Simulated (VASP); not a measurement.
# CdInSbTe (an interface model) in VASP: single point with PBE

Aim: the single point of CdInSbTe (an interface model) with PBE.

Everything below comes from runs of VASP 6.6.1. Logs are shortened: lines on timing, memory, paths and dates and some standing lists are left out, and cuts for length are marked.

### 1 The cell of the first run

The cell holds layers of an interface, 16 atoms: a = 4.582 Å, b = 6.480 Å, c = 18.559 Å, α = 90.00°, β = 90.00°, γ = 90.00°.

### 2 Single point, PBE

The input, INCAR:

```
ALGO     = Normal         # electronic algorithm
EDIFF    = 1E-6           # SCF threshold, eV
ENCUT    = 400            # plane-wave cutoff, eV
GGA      = PE             # functional
GGA_COMPAT= False        
ISIF     = 2              # what is computed and relaxed
ISMEAR   = 0              # smearing method
LASPH    = True           # aspherical terms in the spheres
LCHARG   = False          # write CHGCAR
LREAL    = False          # projectors in reciprocal space
LWAVE    = False          # write WAVECAR
NBANDS   = 86             # bands
NELM     = 120            # most SCF steps
PREC     = Accurate       # precision mode
SIGMA    = 0.02           # smearing width, eV
```

The input, KPOINTS:

```
k-points
0
Gamma
  6 4 1
```

The input, POSCAR:

```
CdInSbTe
1.0
    4.5820519421      0.0000000000      0.0000000000
    0.0000000000      6.4800000000      0.0000000000
    0.0000000000      0.0000000000     18.5586538584
Cd Te In Sb
4 4 4 4
Direct
    0.0000000000      0.0012429834     -0.0020006274
    0.5000000000      0.5153250376      0.1246420032
    0.0000000000      0.0153250376      0.2503579968
    0.5000000000      0.5012429834      0.3770006274
    0.5000000000      0.2581162705      0.0011437549
    0.0000000000      0.7656177764      0.1261240321
    0.5000000000      0.2656177764      0.2488759679
    0.0000000000      0.7581162705      0.3738562451
    0.0000000000     -0.0024681939      0.5036630655
    0.5000000000      0.4805677921      0.6246085109
    0.0000000000     -0.0194322079      0.7503914891
    0.5000000000      0.4975318061      0.8713369345
    0.5000000000      0.2463997433      0.4972993266
    0.0000000000      0.7351985907      0.6246870015
    0.5000000000      0.2351985907      0.7503129985
    0.0000000000      0.7463997433      0.8777006734
```

Potentials or basis: VASP PAW PBE potentials, release 64 (Cd, Te, In_d, Sb).

On the command line:

```sh
$ cat potpaw_PBE.64/Cd/POTCAR potpaw_PBE.64/Te/POTCAR potpaw_PBE.64/In_d/POTCAR potpaw_PBE.64/Sb/POTCAR > POTCAR
$ mpirun -np 1 vasp_std > vasp.out
```

OUTCAR:

```text
EDIFF = 1E-6
   ENCUT = 400
   GGA = PE
   ISIF = 2
   ISMEAR = 0
   LASPH = True
   LREAL = False
   NELM = 120
   PREC = Accurate

 ion  position               nearest neighbor table
   1  0.000  0.001  0.998-  16 2.78   6 2.83   5 2.83   5 2.83
   2  0.500  0.515  0.125-   6 2.81   6 2.81   7 2.82   5 2.83
   3  0.000  0.015  0.250-   7 2.81   7 2.81   6 2.82   8 2.83
   4  0.500  0.501  0.377-  13 2.78   7 2.83   8 2.83   8 2.83
   5  0.500  0.258  0.001-   1 2.83   1 2.83   2 2.83  12 2.87
   6  0.000  0.766  0.126-   2 2.81   2 2.81   3 2.82   1 2.83
[... 8 lines left out ...]
  15  0.500  0.235  0.750-  12 2.82  10 2.82  11 2.82  11 2.82
  16  0.000  0.746  0.878-   1 2.78  12 2.80  12 2.80  11 2.81

  LATTYP: Found a simple orthorhombic cell.
 ALAT       =     4.5820519421
 B/A-ratio  =     1.4142135624
 C/A-ratio  =     4.0502932077

  Lattice vectors:

 A1 = (   4.5820519421,   0.0000000000,   0.0000000000)
 A2 = (   0.0000000000,   6.4800000000,   0.0000000000)
 A3 = (   0.0000000000,   0.0000000000,  18.5586538584)

Analysis of symmetry for initial positions (statically):
=====================================================================
 Subroutine PRICEL returns:
 Original cell was already a primitive cell.

 Routine SETGRP: Setting up the symmetry group for a
 simple orthorhombic supercell.

 Subroutine GETGRP returns: Found  4 space group operations
 (whereof  2 operations were pure point group operations)
 out of a pool of  8 trial point group operations.

The static configuration has the point symmetry C_1h.
 The point group associated with its full space group is C_2v.

Analysis of symmetry for dynamics (positions and initial velocities):
=====================================================================
 Subroutine PRICEL returns:
 Original cell was already a primitive cell.

 Routine SETGRP: Setting up the symmetry group for a
 simple orthorhombic supercell.

 Subroutine GETGRP returns: Found  4 space group operations
 (whereof  2 operations were pure point group operations)
 out of a pool of  8 trial point group operations.

The dynamic configuration has the point symmetry C_1h.
 The point group associated with its full space group is C_2v.

 Subroutine INISYM returns: Found  4 space group operations
 (whereof  2 operations are pure point group operations),
 and found     1 'primitive' translations

----------------------------------------------------------------------------------------

                                     Primitive cell

  volume of cell :     551.0379

  direct lattice vectors                    reciprocal lattice vectors
     4.582051942  0.000000000  0.000000000     0.218242834  0.000000000  0.000000000
     0.000000000  6.480000000  0.000000000     0.000000000  0.154320988  0.000000000
     0.000000000  0.000000000 18.558653858     0.000000000  0.000000000  0.053883218

  length of vectors
     4.582051942  6.480000000 18.558653858     0.218242834  0.154320988  0.053883218

  position of ions in fractional coordinates (direct lattice)
     0.000000000  0.001242983  0.997999373
     0.500000000  0.515325038  0.124642003
     0.000000000  0.015325038  0.250357997
     0.500000000  0.501242983  0.377000627
     0.500000000  0.258116270  0.001143755
     0.000000000  0.765617776  0.126124032
[... 8 lines left out ...]
     0.500000000  0.235198591  0.750312999
     0.000000000  0.746399743  0.877700673

  ion indices of the primitive-cell ions
   primitive index   ion index
                 1           1
                 2           2
                 3           3
                 4           4
                 5           5
                 6           6
[... 8 lines left out ...]
                15          15
                16          16

----------------------------------------------------------------------------------------

 KPOINTS: k-points

Automatic generation of k-mesh.
 Grid dimensions read from file:
 generate k-points for:    6    4    1

 Generating k-lattice:

  Cartesian coordinates                     Fractional coordinates (reciprocal lattice)
     0.036373806  0.000000000  0.000000000     0.166666667  0.000000000  0.000000000
     0.000000000  0.038580247  0.000000000     0.000000000  0.250000000  0.000000000
     0.000000000  0.000000000  0.053883218     0.000000000  0.000000000  1.000000000

  Length of vectors
     0.036373806  0.038580247  0.053883218

  Shift w.r.t. Gamma in fractional coordinates (k-lattice)
     0.000000000  0.000000000  0.000000000

 Subroutine IBZKPT returns following result:
 ===========================================

 Found     12 irreducible k-points:

 Following reciprocal coordinates:
            Coordinates               Weight
  0.000000  0.000000  0.000000      1.000000
  0.166667  0.000000  0.000000      2.000000
  0.333333  0.000000  0.000000      2.000000
  0.500000  0.000000  0.000000      1.000000
  0.000000  0.250000  0.000000      2.000000
  0.166667  0.250000  0.000000      4.000000
  0.333333  0.250000  0.000000      4.000000
  0.500000  0.250000  0.000000      2.000000
  0.000000  0.500000  0.000000      1.000000
  0.166667  0.500000  0.000000      2.000000
  0.333333  0.500000  0.000000      2.000000
  0.500000  0.500000  0.000000      1.000000
   k-points           NKPTS =     12   k-points in BZ     NKDIM =     12   number of bands    NBANDS=     86
   number of dos      NEDOS =    301   number of ions     NIONS =     16
   total plane-waves  NPLWV = 158760
   dimension x,y,z NGX =    30 NGY =   42 NGZ =  126
   dimension x,y,z NGXF=    60 NGYF=   84 NGZF=  252
   ions per type =               4   4   4   4
   NGX,Y,Z   is equivalent  to a cutoff of  10.88, 10.78, 11.29 a.u.
   NGXF,Y,Z  is equivalent  to a cutoff of  21.77, 21.55, 22.57 a.u.
 SYSTEM =  unknown system
   PREC   = accura    normal or accurate (medium, high low for compatibility)
   ISTART =      0    job   : 0-new  1-cont  2-samecut
   ICHARG =      2    charge: 1-file 2-atom 10-const
   ISPIN  =      1    spin polarized calculation?
   LNONCOLLINEAR =      F non collinear calculations
   LSORBIT =      F    spin-orbit coupling
   LASPH  =      T    aspherical Exc in radial PAW
   ENCUT  =  400.0 eV  29.40 Ry    5.42 a.u.   7.47 10.57 30.26*2*pi/ulx,y,z
   NELM   =    120;   NELMIN=  2; NELMDL= -5     # of ELM steps
   EDIFF  = 0.1E-05   stopping-criterion for ELM
   LREAL  =      F    real-space projection
   EDIFFG = 0.1E-04   stopping-criterion for IOM
   NSW    =      0    number of steps for IOM
   IBRION =     -1    ionic relax: 0-MD 1-quasi-New 2-CG
   NFREE  =      0    steps in history (QN), initial steepest desc. (CG)
   ISIF   =      2    stress and relaxation
   ISYM   =      2    0-nonsym 1-usesym 2-fastsym
   POTIM  = 0.5000    time-step for ionic-motion
   TEBEG  =    0.0;   TEEND  =   0.0 temperature during run
   PSTRESS=    0.0 pullay stress
   NELECT =     144.0000    total number of electrons
   NUPDOWN=      -1.0000    fix difference up-down
   EMIN   =  10.00;   EMAX   =-10.00  energy-range for DOS
   EFERMI =   0.00;   METHOD = LEGACY
   ISMEAR =     0;   SIGMA  =   0.02  broadening in eV -4-tet -1-fermi 0-gaus
   EFERMI_NEDOS =   21; number of points for ismear=-14 and -15
   IALGO  =     38    algorithm
   IMIX   =      4    mixing-type and parameters
     AMIX     =   0.40;   BMIX     =  1.00
     AMIX_MAG =   1.60;   BMIX_MAG =  1.00
  volume/ion in A,a.u.               =      34.44       232.41
  Fermi-wavevector in a.u.,A,eV,Ry     =   1.046651  1.977883 14.904883  1.095478
  Thomas-Fermi vector in A             =   2.181498
   LORBIT       =      0    0 simple, 1 ext, 2 COOP (PROOUT), +10 PAW based schemes
   GGA     = PE    functional components
   LHFCALC =     F    Hartree Fock is set to
   AEXX    =    0.0000 exact exchange contribution
   IVDW    =     0    specifies the selected vdW correction
   LEPSILON=     F    determine dielectric tensor
   LRPA    =     F    only Hartree local field effects (RPA)
 non-spin polarized calculation
 Gauss-broadening in eV      SIGMA  =   0.02
  energy-cutoff  :      400.00
  volume of cell :      551.04
 maximum number of plane-waves:     10041
 NGX is ok and might be reduce to    30
   NGX = 15   NGY = 21   NGZ = 61

 number of electron     144.0000027 magnetization

 Free energy of the ion-electron system (eV)
  ---------------------------------------------------
  ext. energy  EPLUGINS =         0.00000000
  ---------------------------------------------------
  free energy    TOTEN  =       -46.55898301 eV

  energy without entropy =      -46.55811790  energy(sigma->0) =      -46.55855046

 E-fermi :   3.8637     XC(G=0):  -8.5803

 val. band max:        3.8578863176   @ k =   0.0000   0.0000   0.0000
 cond. band min:       3.8694350415   @ k =   0.0000   0.0000   0.0000
 fundamental gap:      0.0115487239
 Fermi energy:         3.8636606795

 k-point     1 :       0.0000    0.0000    0.0000
  band No.  band energies     occupation
      1     -10.7758      2.00000
      2     -10.7750      2.00000
      3     -10.7558      2.00000
      4     -10.7484      2.00000
      5     -10.7153      2.00000
      6     -10.7149      2.00000
[... 76 lines left out ...]
     83       7.1167      0.00000
     84       7.1184      0.00000

 k-point     2 :       0.1667    0.0000    0.0000
  band No.  band energies     occupation
      1     -10.7725      2.00000
      2     -10.7717      2.00000
      3     -10.7558      2.00000
      4     -10.7515      2.00000
      5     -10.7235      2.00000
      6     -10.7200      2.00000
[... 859 lines left out ...]
     83       7.7320      0.00000
     84       7.7320      0.00000

 k-point    12 :       0.5000    0.5000    0.0000
  band No.  band energies     occupation
      1     -10.7639      2.00000
      2     -10.7639      2.00000
      3     -10.7617      2.00000
      4     -10.7617      2.00000
      5     -10.7291      2.00000
      6     -10.7291      2.00000
[... 76 lines left out ...]
     83       7.6332      0.00000
     84       7.6332      0.00000
 [bands above 84 left out]

------------------------ aborting loop because EDIFF is reached ----------------------------------------

  FORCE on cell =-STRESS in cart. coord.  units (eV):
  Direction    XX          YY          ZZ          XY          YZ          ZX
  --------------------------------------------------------------------------------------
  -------------------------------------------------------------------------------------
  Total        7.9581148      7.3735107      7.3843454      0.0000000      0.0000000      0.0000000
  in kB       23.1387183     21.4389452     21.4704475      0.0000000      0.0000000      0.0000000
  external PRESSURE =      22.0160370 kB  Pullay stress =       0.0000000 kB

 VOLUME and BASIS-vectors are now :
 -----------------------------------------------------------------------------
  energy-cutoff  :      400.00
  volume of cell :      551.04
      direct lattice vectors                 reciprocal lattice vectors
     4.582051942  0.000000000  0.000000000     0.218242834  0.000000000  0.000000000
     0.000000000  6.480000000  0.000000000     0.000000000  0.154320988  0.000000000
     0.000000000  0.000000000 18.558653858     0.000000000  0.000000000  0.053883218

 POSITION                                       TOTAL-FORCE (eV/Angst)
 -----------------------------------------------------------------------------------
      0.00000      0.00805     18.52152         0.000000     -0.007467     -0.022387
      2.29103      3.33931      2.31319         0.000000     -0.003948     -0.013504
      0.00000      0.09931      4.64631         0.000000     -0.003948      0.013504
      2.29103      3.24805      6.99662         0.000000     -0.007467      0.022387
      2.29103      1.67259      0.02123         0.000000      0.028182     -0.006216
      0.00000      4.96120      2.34069         0.000000      0.002742      0.006319
[... 8 lines left out ...]
      2.29103      1.52409     13.92480         0.000000     -0.027165      0.003213
      0.00000      4.83667     16.28894         0.000000     -0.027485      0.008131
 -----------------------------------------------------------------------------------
    total drift:                                0.000000      0.004421     -0.000144

  FREE ENERGIE OF THE ION-ELECTRON SYSTEM (eV)
  ---------------------------------------------------
  free  energy   TOTEN  =       -46.5589830149 eV

  energy  without entropy=      -46.5581179039  energy(sigma->0) =      -46.55855046
```

Run time: 14 min. Hardware: 1 thread of Intel Xeon 8259CL, shared host; peak memory 0.61 GiB.

Results:

- Free energy: -46.5590 eV
- Pressure: 2.2 GPa
- Largest force: 0.029 eV/Å
- Band gap on the k mesh: 0.01 eV

Forces in eV/Å, atoms in the order of the input:
```
Cd   0.000 -0.007 -0.022
Cd   0.000 -0.004 -0.014
Cd   0.000 -0.004  0.014
Cd   0.000 -0.007  0.022
Te   0.000  0.028 -0.006
Te   0.000  0.003  0.006
Te   0.000  0.003 -0.006
Te   0.000  0.028  0.006
In   0.000  0.009  0.018
In   0.000  0.026  0.012
In   0.000  0.026 -0.012
In   0.000  0.009 -0.018
Sb   0.000 -0.027 -0.008
Sb   0.000 -0.027 -0.003
Sb   0.000 -0.027  0.003
Sb   0.000 -0.027  0.008
```

Levels at points of the mesh, in eV from the valence-band top:
```
           k point  band 70  band 71  band 72  band 73  band 74  band 75
(0.00, 0.00, 0.00)    -0.27    -0.23     0.00     0.01     1.52     1.60
(0.50, 0.00, 0.00)    -1.96    -1.13    -1.13     1.61     1.61     1.67
(0.00, 0.50, 0.00)    -1.01    -0.94    -0.94     0.87     0.87     1.62
(0.50, 0.50, 0.00)    -1.13    -1.03    -1.03     0.80     0.80     2.46
```

Caveat: semilocal functionals underestimate gaps, and a narrow one can read as zero; spin-orbit coupling is left out, which moves the levels of the heavy elements.
